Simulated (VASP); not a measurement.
# K2S (Fm-3m) in VASP: notebook

The runs below take K2S through single point, with PBE-based screened hybrid with 40 % exact exchange, PBE-based screened hybrid with 20 % exact exchange.

All numbers are computed with VASP 6.6.1; they aren't measurements. Logs are shortened: lines on timing, memory, paths and dates and some standing lists are left out, and cuts for length are marked.

## (1) The cell of the first run

Symmetry: Fm-3m, No. 225, cubic system. The conventional cell has a = 7.406 Å, b = 7.406 Å, c = 7.406 Å, α = 90.00°, β = 90.00°, γ = 90.00°. S (site symmetry m-3m) has 8 K at 3.21 Å within 4.2 Å. Within 4.2 Å of K (site symmetry -43m) lie 4 S at 3.21 Å and 6 K at 3.70 Å.

## (2) Single point, PBE-based screened hybrid with 40 % exact exchange

File POSCAR:

```
K2S
1.0
    0.0000000000      3.7027568684      3.7027568684
    3.7027568684      0.0000000000      3.7027568684
    3.7027568684      3.7027568684      0.0000000000
S K
1 2
Direct
    0.0000000000      0.0000000000      0.0000000000
    0.2500000000      0.2500000000      0.2500000000
    0.7500000000      0.7500000000      0.7500000000
```

File INCAR.step1:

```
SYSTEM = K2S
PREC = Accurate ; ENCUT = 400
EDIFF = 1E-5 ; ISMEAR = 0
SIGMA = 0.01 ; LREAL = .False.
LASPH = .True. ; NELM = 120
ALGO = Normal ; ISIF = 2
LWAVE = .True. ; LCHARG = .False.
GGA = PE ; NBANDS = 19
GGA_COMPAT = .False.
```

File INCAR.step2:

```
SYSTEM = K2S
PREC = Accurate ; ENCUT = 400
EDIFF = 1E-6 ; ISMEAR = 0
SIGMA = 0.01 ; LREAL = .False.
LASPH = .True. ; NELM = 120
ALGO = Normal ; ISIF = 2
LWAVE = .False. ; LCHARG = .False.
GGA = PE ; LHFCALC = .True.
AEXX = 0.4 ; HFSCREEN = 0.3
PRECFOCK = Normal ; ISTART = 1
NBANDS = 19 ; GGA_COMPAT = .False.
```

File KPOINTS:

```
Automatic mesh
0
Gamma
  4 4 4
  0 0 0
```

Potentials or basis: VASP PAW PBE potentials, release 64 (S, K_sv).

The run is started by

```sh
$ cat potpaw_PBE.64/S/POTCAR potpaw_PBE.64/K_sv/POTCAR > POTCAR
$ cp INCAR.step1 INCAR
$ mpirun -np 1 vasp_std > vasp.out
$ cp INCAR.step2 INCAR
$ mpirun -np 1 vasp_std > vasp.out
```

OUTCAR:

```text
SYSTEM = K2S
   PREC = Accurate
   ENCUT = 400
   EDIFF = 1E-6
   ISMEAR = 0
   LREAL = .False.
   LASPH = .True.
   NELM = 120
   ISIF = 2
   GGA = PE
   LHFCALC = .True.
   AEXX = 0.4
   HFSCREEN = 0.3
   PRECFOCK = Normal
   ISTART = 1

 ion  position               nearest neighbor table
   1  0.000  0.000  0.000-   3 3.21   3 3.21   3 3.21   2 3.21   3 3.21   2 3.21   2 3.21   2 3.21

   2  0.250  0.250  0.250-   1 3.21   1 3.21   1 3.21   1 3.21   3 3.70   3 3.70   3 3.70   3 3.70
                             3 3.70   3 3.70
   3  0.750  0.750  0.750-   1 3.21   1 3.21   1 3.21   1 3.21   2 3.70   2 3.70   2 3.70   2 3.70
                             2 3.70   2 3.70

  LATTYP: Found a face centered cubic cell.
 ALAT       =     7.4055137368

  Lattice vectors:

 A1 = (   0.0000000000,   3.7027568684,   3.7027568684)
 A2 = (   3.7027568684,   0.0000000000,   3.7027568684)
 A3 = (   3.7027568684,   3.7027568684,   0.0000000000)

Analysis of symmetry for initial positions (statically):
=====================================================================
 Subroutine PRICEL returns:
 Original cell was already a primitive cell.

 Routine SETGRP: Setting up the symmetry group for a
 face centered cubic supercell.

 Subroutine GETGRP returns: Found 48 space group operations
 (whereof 48 operations were pure point group operations)
 out of a pool of 48 trial point group operations.

The static configuration has the point symmetry O_h .

Analysis of symmetry for dynamics (positions and initial velocities):
=====================================================================
 Subroutine PRICEL returns:
 Original cell was already a primitive cell.

 Routine SETGRP: Setting up the symmetry group for a
 face centered cubic supercell.

 Subroutine GETGRP returns: Found 48 space group operations
 (whereof 48 operations were pure point group operations)
 out of a pool of 48 trial point group operations.

The dynamic configuration has the point symmetry O_h .

 Subroutine INISYM returns: Found 48 space group operations
 (whereof 48 operations are pure point group operations),
 and found     1 'primitive' translations

----------------------------------------------------------------------------------------

                                     Primitive cell

  volume of cell :     101.5326

  direct lattice vectors                    reciprocal lattice vectors
     0.000000000  3.702756868  3.702756868    -0.135034521  0.135034521  0.135034521
     3.702756868  0.000000000  3.702756868     0.135034521 -0.135034521  0.135034521
     3.702756868  3.702756868  0.000000000     0.135034521  0.135034521 -0.135034521

  length of vectors
     5.236488981  5.236488981  5.236488981     0.233886651  0.233886651  0.233886651

  position of ions in fractional coordinates (direct lattice)
     0.000000000  0.000000000  0.000000000
     0.250000000  0.250000000  0.250000000
     0.750000000  0.750000000  0.750000000

  ion indices of the primitive-cell ions
   primitive index   ion index
                 1           1
                 2           2
                 3           3

----------------------------------------------------------------------------------------

 KPOINTS: Automatic mesh

Automatic generation of k-mesh.
 Grid dimensions read from file:
 generate k-points for:    4    4    4

 Generating k-lattice:

  Cartesian coordinates                     Fractional coordinates (reciprocal lattice)
    -0.033758630  0.033758630  0.033758630     0.250000000  0.000000000  0.000000000
     0.033758630 -0.033758630  0.033758630     0.000000000  0.250000000  0.000000000
     0.033758630  0.033758630 -0.033758630     0.000000000  0.000000000  0.250000000

  Length of vectors
     0.058471663  0.058471663  0.058471663

  Shift w.r.t. Gamma in fractional coordinates (k-lattice)
     0.000000000  0.000000000  0.000000000

 Subroutine IBZKPT returns following result:
 ===========================================

 Found      8 irreducible k-points:

 Following reciprocal coordinates:
            Coordinates               Weight
  0.000000  0.000000  0.000000      1.000000
  0.250000  0.000000  0.000000      8.000000
  0.500000  0.000000  0.000000      4.000000
  0.250000  0.250000  0.000000      6.000000
  0.500000  0.250000  0.000000     24.000000
 -0.250000  0.250000  0.000000     12.000000
  0.500000  0.500000  0.000000      3.000000
 -0.250000  0.500000  0.250000      6.000000
   k-points           NKPTS =      8   k-points in BZ     NKDIM =     64   number of bands    NBANDS=     19
   number of dos      NEDOS =    301   number of ions     NIONS =      3
   total plane-waves  NPLWV =  46656
   dimension x,y,z NGX =    36 NGY =   36 NGZ =   36
   dimension x,y,z NGXF=    72 NGYF=   72 NGZF=   72
   ions per type =               1   2
   NGX,Y,Z   is equivalent  to a cutoff of  11.43, 11.43, 11.43 a.u.
   NGXF,Y,Z  is equivalent  to a cutoff of  22.86, 22.86, 22.86 a.u.
 SYSTEM =  K2S
   PREC   = accura    normal or accurate (medium, high low for compatibility)
   ISTART =      1    job   : 0-new  1-cont  2-samecut
   ICHARG =      0    charge: 1-file 2-atom 10-const
   ISPIN  =      1    spin polarized calculation?
   LNONCOLLINEAR =      F non collinear calculations
   LSORBIT =      F    spin-orbit coupling
   LASPH  =      T    aspherical Exc in radial PAW
   ENCUT  =  400.0 eV  29.40 Ry    5.42 a.u.   8.54  8.54  8.54*2*pi/ulx,y,z
   NELM   =    120;   NELMIN=  2; NELMDL=  0     # of ELM steps
   EDIFF  = 0.1E-05   stopping-criterion for ELM
   LREAL  =      F    real-space projection
   EDIFFG = 0.1E-04   stopping-criterion for IOM
   NSW    =      0    number of steps for IOM
   IBRION =     -1    ionic relax: 0-MD 1-quasi-New 2-CG
   NFREE  =      0    steps in history (QN), initial steepest desc. (CG)
   ISIF   =      2    stress and relaxation
   ISYM   =      3    0-nonsym 1-usesym 2-fastsym
   POTIM  = 0.5000    time-step for ionic-motion
   TEBEG  =    0.0;   TEEND  =   0.0 temperature during run
   PSTRESS=    0.0 pullay stress
   NELECT =      24.0000    total number of electrons
   NUPDOWN=      -1.0000    fix difference up-down
   EMIN   =  10.00;   EMAX   =-10.00  energy-range for DOS
   EFERMI =   0.00;   METHOD = LEGACY
   ISMEAR =     0;   SIGMA  =   0.01  broadening in eV -4-tet -1-fermi 0-gaus
   EFERMI_NEDOS =   21; number of points for ismear=-14 and -15
   IALGO  =     38    algorithm
   IMIX   =      1    mixing-type and parameters
     AMIX     =   0.40;   BMIX     =  1.00
     AMIX_MAG =   1.60;   BMIX_MAG =  1.00
  volume/ion in A,a.u.               =      33.84       228.39
  Fermi-wavevector in a.u.,A,eV,Ry     =   1.012224  1.912826 13.940500  1.024598
  Thomas-Fermi vector in A             =   2.145321
   LORBIT       =      0    0 simple, 1 ext, 2 COOP (PROOUT), +10 PAW based schemes
   GGA     = PE    functional components
   LHFCALC =     T    Hartree Fock is set to
   PRECFOCK=normal    Normal, Fast or Accurate (Low or Medium for compatibility)
   ENCUT4O =  -1.0   cutoff for four orbital integrals eV
   NKREDX  =     1    reduce k-point grid by
   NKREDY  =     1    reduce k-point grid by
   NKREDZ  =     1    reduce k-point grid by
   AEXX    =    0.4000 exact exchange contribution
   HFSCREEN=    0.3000 screening length (either q_TF or 0.3 A-1)
   HFSCREENC=   0.3000 screening length for correlation (either q_TF or 0.3 A-1)
   ENCUTFOCK=  -1.0 apply spherical cutoff to Coloumb kernel
   IVDW    =     0    specifies the selected vdW correction
   LEPSILON=     F    determine dielectric tensor
   LRPA    =     F    only Hartree local field effects (RPA)
 non-spin polarized calculation
 Gauss-broadening in eV      SIGMA  =   0.01
  energy-cutoff  :      400.00
  volume of cell :      101.53
 maximum number of plane-waves:      1859
 NGX is ok and might be reduce to    36

 number of electron      23.9999996 magnetization

 Free energy of the ion-electron system (eV)
  ---------------------------------------------------
  ext. energy  EPLUGINS =         0.00000000
  ---------------------------------------------------
  free energy    TOTEN  =       -11.29071051 eV

  energy without entropy =      -11.29071051  energy(sigma->0) =      -11.29071051

 E-fermi :  -1.0906     XC(G=0):  -5.6564

 val. band max:       -1.2510740315   @ k =   0.5000   0.5000   0.0000
 cond. band min:       2.3035154068   @ k =   0.0000   0.0000   0.0000
 fundamental gap:      3.5545894383
 Fermi energy:        -1.0905602012

 k-point     1 :       0.0000    0.0000    0.0000
  band No.  band energies     occupation
      1     -34.1308      2.00000
      2     -34.0453      2.00000
      3     -15.5804      2.00000
      4     -15.5804      2.00000
      5     -15.5804      2.00000
      6     -15.3405      2.00000
[... 11 lines left out ...]
     18       7.8559      0.00000
     19       8.6473      0.00000

 k-point     2 :       0.2500    0.0000    0.0000
  band No.  band energies     occupation
      1     -34.1177      2.00000
      2     -34.0573      2.00000
      3     -15.5764      2.00000
      4     -15.5499      2.00000
      5     -15.5499      2.00000
      6     -15.4343      2.00000
[... 11 lines left out ...]
     18       8.1791      0.00000
     19       8.1791      0.00000

 k-point     3 :       0.5000    0.0000    0.0000
  band No.  band energies     occupation
      1     -34.0869      2.00000
      2     -34.0869      2.00000
      3     -15.6025      2.00000
      4     -15.4894      2.00000
      5     -15.4766      2.00000
      6     -15.4766      2.00000
[... 11 lines left out ...]
     18       8.1146      0.00000
     19       8.3131      0.00000

 k-point     4 :       0.2500    0.2500    0.0000
  band No.  band energies     occupation
      1     -34.1158      2.00000
      2     -34.0588      2.00000
      3     -15.6149      2.00000
      4     -15.6149      2.00000
      5     -15.5947      2.00000
      6     -15.4277      2.00000
[... 11 lines left out ...]
     18       7.8632      0.00000
     19       8.1691      0.00000

 k-point     5 :       0.5000    0.2500    0.0000
  band No.  band energies     occupation
      1     -34.0967      2.00000
      2     -34.0766      2.00000
      3     -15.7393      2.00000
      4     -15.6069      2.00000
      5     -15.5950      2.00000
      6     -15.3632      2.00000
[... 11 lines left out ...]
     18       7.7201      0.00000
     19       8.6536      0.00000

 k-point     6 :      -0.2500    0.2500    0.0000
  band No.  band energies     occupation
      1     -34.1011      2.00000
      2     -34.0726      2.00000
      3     -15.6990      2.00000
      4     -15.5545      2.00000
      5     -15.4958      2.00000
      6     -15.4640      2.00000
[... 11 lines left out ...]
     18       7.6488      0.00000
     19       8.5730      0.00000

 k-point     7 :       0.5000    0.5000    0.0000
  band No.  band energies     occupation
      1     -34.1006      2.00000
      2     -34.0721      2.00000
      3     -15.8237      2.00000
      4     -15.6488      2.00000
      5     -15.6488      2.00000
      6     -15.3016      2.00000
[... 11 lines left out ...]
     18       7.9365      0.00000
     19       8.2147      0.00000

 k-point     8 :      -0.2500    0.5000    0.2500
  band No.  band energies     occupation
      1     -34.0864      2.00000
      2     -34.0864      2.00000
      3     -15.7996      2.00000
      4     -15.6747      2.00000
      5     -15.4784      2.00000
      6     -15.4784      2.00000
[... 11 lines left out ...]
     18       7.7533      0.00000
     19       8.3113      0.00000

------------------------ aborting loop because EDIFF is reached ----------------------------------------

  FORCE on cell =-STRESS in cart. coord.  units (eV):
  Direction    XX          YY          ZZ          XY          YZ          ZX
  --------------------------------------------------------------------------------------
  -------------------------------------------------------------------------------------
  Total        0.0321723      0.0321723      0.0321723     -0.0000000      0.0000000     -0.0000000
  in kB        0.5076772      0.5076772      0.5076772     -0.0000000      0.0000000     -0.0000000
  external PRESSURE =       0.5076772 kB  Pullay stress =       0.0000000 kB

 VOLUME and BASIS-vectors are now :
 -----------------------------------------------------------------------------
  energy-cutoff  :      400.00
  volume of cell :      101.53
      direct lattice vectors                 reciprocal lattice vectors
     0.000000000  3.702756868  3.702756868    -0.135034521  0.135034521  0.135034521
     3.702756868  0.000000000  3.702756868     0.135034521 -0.135034521  0.135034521
     3.702756868  3.702756868  0.000000000     0.135034521  0.135034521 -0.135034521

 POSITION                                       TOTAL-FORCE (eV/Angst)
 -----------------------------------------------------------------------------------
      0.00000      0.00000      0.00000        -0.000000      0.000000     -0.000000
      1.85138      1.85138      1.85138         0.000000      0.000000      0.000000
      5.55414      5.55414      5.55414        -0.000000     -0.000000     -0.000000
 -----------------------------------------------------------------------------------
    total drift:                                0.000000      0.000000      0.000000

  FREE ENERGIE OF THE ION-ELECTRON SYSTEM (eV)
  ---------------------------------------------------
  free  energy   TOTEN  =       -11.2907105089 eV

  energy  without entropy=      -11.2907105089  energy(sigma->0) =      -11.29071051
```

Run time: 41 min. Hardware: 1 thread of Oxide Virtual Turin-like, shared host; peak memory 0.28 GiB.

What came out:

```yaml
Free_energy: -11.2907 eV
Pressure: 0.1 GPa
Band_gap_on_the_k_mesh: 3.55 eV (least direct gap 3.73 eV)
```

Levels at points of the mesh, in eV from the valence-band top:
| k point | band 8 | band 9 | band 10 | band 11 | band 12 | band 13 | band 14 | band 15 | band 16 | band 17 |
| --- | --- | --- | --- | --- | --- | --- | --- | --- | --- | --- |
| (0.00, 0.00, 0.00) | -14.09 | -11.12 | -0.18 | -0.18 | -0.18 | 3.55 | 7.03 | 7.03 | 9.11 | 9.11 |
| (0.50, 0.00, 0.00) | -14.21 | -10.88 | -0.62 | -0.06 | -0.06 | 5.97 | 6.35 | 7.24 | 7.24 | 9.37 |
| (0.50, 0.50, 0.00) | -14.02 | -10.82 | -0.75 | 0.00 | 0.00 | 4.67 | 6.76 | 8.13 | 8.40 | 9.19 |

Caveat: the structure was generated, so it needn't be the stable form of K2S; the PAW data sets were made with another functional, which shifts forces and pressure a little. A k mesh can miss the band edges.

(Part 1 of 2 ends here.)
